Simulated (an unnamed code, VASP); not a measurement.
# TiAl in VASP and in the unnamed code

Contents of INCAR:

```
SYSTEM = TiAl
PREC = Accurate
ENCUT = 520
EDIFF = 1E-6
ISMEAR = 0
SIGMA = 0.15
LREAL = .FALSE.
LASPH = .TRUE.
NELM = 60
ALGO = Fast
ISIF = 2
LWAVE = .FALSE.
LCHARG = .TRUE.
GGA = CA
LELF = .TRUE.
LVHAR = .TRUE.
NBANDS = 14
```

The input KPOINTS:

```
regular mesh
0
G
  16 16 16
  0 0 0
```

POSCAR

```
TiAl
1.0
    2.8765923906      0.0000000000      0.0000000000
    0.0000000000      2.8765923906      0.0000000000
    0.0000000000      0.0000000000      4.0162982958
Ti Al
1 1
Direct
    0.0000000000      0.0000000000      0.0000000000
    0.5000000000      0.5000000000      0.5000000000
```

Input for the unnamed code:

```yaml
crystal:
  lattice:
    - [2.8765923906, 0.0, 0.0]
    - [0.0, 2.8765923906, 0.0]
    - [0.0, 0.0, 4.0162982958]
  atoms:
    - { symbol: Ti, position: [0.0, 0.0, 0.0] }
    - { symbol: Al, position: [0.5, 0.5, 0.5] }
basis:
  ecutwfc: 520.0
kpoints:
  mp_grid: { grid: [16, 16, 16] }
hamiltonian:
  xc: lda
  pseudopotentials: { kind: paw, paw: { folder: soft_1 } }
scf:
  occupations: { method: gaussian, width: 0.15 }
output:
  forces: true
  stress: true
  eigenvalues: true
```

Alike in both runs: task single point; functional LDA; k mesh 16 × 16 × 16; occupations gaussian, width 0.15 eV; no spin polarisation.

|  | VASP | unnamed code |
| --- | --- | --- |
| version | VASP 6.6.1 | unnamed code |
| potentials or method | VASP PAW LDA potentials, release 64 (Ti_sv, Al) | scalar-relativistic, plane waves, PAW |
| plane-wave cutoff (eV) | 520 | 520 |
| valence electrons in the cell | 15 | 15 |

VASP gave:

```
gap on the k mesh at the Fermi level (eV)                     : none
pressure (GPa)                                                : -8.8
traceless stress, the component that is largest in VASP (GPa) : 1.71
```

Q: Estimate the unnamed code's values.

A: gap on the k mesh at the Fermi level (eV): none; pressure (GPa): -9.0; traceless stress, the component that is largest in VASP (GPa): 1.70.

The unnamed code warns that its potentials were made for another functional, while VASP's fit it. LDA's correlation is that of Perdew and Zunger in VASP and of Perdew and Wang (1992) in the unnamed code. A gap of «none» marks a metal or a gap that the smearing closes.

Run times:

- unnamed code: 3.5 s of wall time on 1 thread of an AMD EPYC 9R45 (Zen 5), started by `dft run input.yaml --threads 1 --pin off --max-ram 2048MiB --backend cpu --events-out ev --progress --plain --runs-dir out`.

Each time is that of a single run on a host shared with other jobs, which can slow it. A run may also have computed things that aren't shown. The unnamed code was a development build.
